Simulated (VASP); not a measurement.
Write the native input for VASP 6.6.1 that does the following.

| Property | Result |
| --- | --- |
| Task | single point |
| Functional | PBEsol |
| Potentials or basis | VASP PAW PBE potentials, release 64 (Ac, S) |
| Cutoff | 520 eV |
| k mesh | 10 × 10 × 8 |
| Occupations | gaussian, width 0.05 eV |
| Spin | no spin polarisation |
| Dipole correction | no |
| k mesh for the DOS | 15 × 15 × 12 |
| Occupations for the DOS | tetrahedron |
| Further INCAR settings | ALGO = Normal; EDIFF = 1e-06; NBANDS = 16 |

Crystal: AcS.

```
Ac S
1.0
     4.03533    0.00000    0.00000
    -2.01767    3.49470    0.00000
     0.00000    0.00000    3.93091
Ac S
1 1
Direct
  0.00000 0.00000 0.00000
  0.66667 0.33333 0.50000
```

One way to write it, as run:

POSCAR

```
AcS
1.0
    4.0353335166      0.0000000000      0.0000000000
   -2.0176667583      3.4947013381      0.0000000000
    0.0000000000      0.0000000000      3.9309134651
Ac S
1 1
Direct
    0.0000000000      0.0000000000      0.0000000000
    0.6666666667      0.3333333333      0.5000000000
```

INCAR.step1

```
  ALGO = Normal
  EDIFF = 1E-6
  ENCUT = 520
  GGA = PS
  ISIF = 2
  ISMEAR = 0
  LASPH = True
  LCHARG = True
  LMAXMIX = 6
  LREAL = False
  LWAVE = False
  NBANDS = 16
  NELM = 100
  PREC = Accurate
  SIGMA = 0.05
```

KPOINTS.step1

```
k-points
0
Gamma
  10 10 8
```

INCAR.step2

```
  ALGO = Normal
  EDIFF = 1E-6
  ENCUT = 520
  GGA = PS
  ICHARG = 11
  ISIF = 2
  ISMEAR = -5
  LASPH = True
  LCHARG = False
  LMAXMIX = 6
  LORBIT = 10
  LREAL = False
  LWAVE = False
  NBANDS = 16
  NEDOS = 2001
  NELM = 100
  PREC = Accurate
  SIGMA = 0.05
```

KPOINTS.step2

```
k-points
0
Gamma
  15 15 12
```

Potentials or basis: VASP PAW PBE potentials, release 64 (Ac, S).

Command:

```sh
$ cat potpaw_PBE.64/Ac/POTCAR potpaw_PBE.64/S/POTCAR > POTCAR
$ cp INCAR.step1 INCAR
$ cp KPOINTS.step1 KPOINTS
$ mpirun -np 1 vasp_std > vasp.out
$ cp INCAR.step2 INCAR
$ cp KPOINTS.step2 KPOINTS
$ mpirun -np 1 vasp_std > vasp.out
```

Results of the run:

```json
{"Valence electrons inside the program's atomic spheres": "Ac 8.40; S 3.72"}
```

Caveat: an odd number of electrons without spin polarisation forces a metal; a magnetic or distorted state may lie lower.

It took 84 s on 1 thread of Intel(R) Xeon(R) 6975P-C (Granite Rapids), with other jobs on the host, peak memory 0.32 GiB.
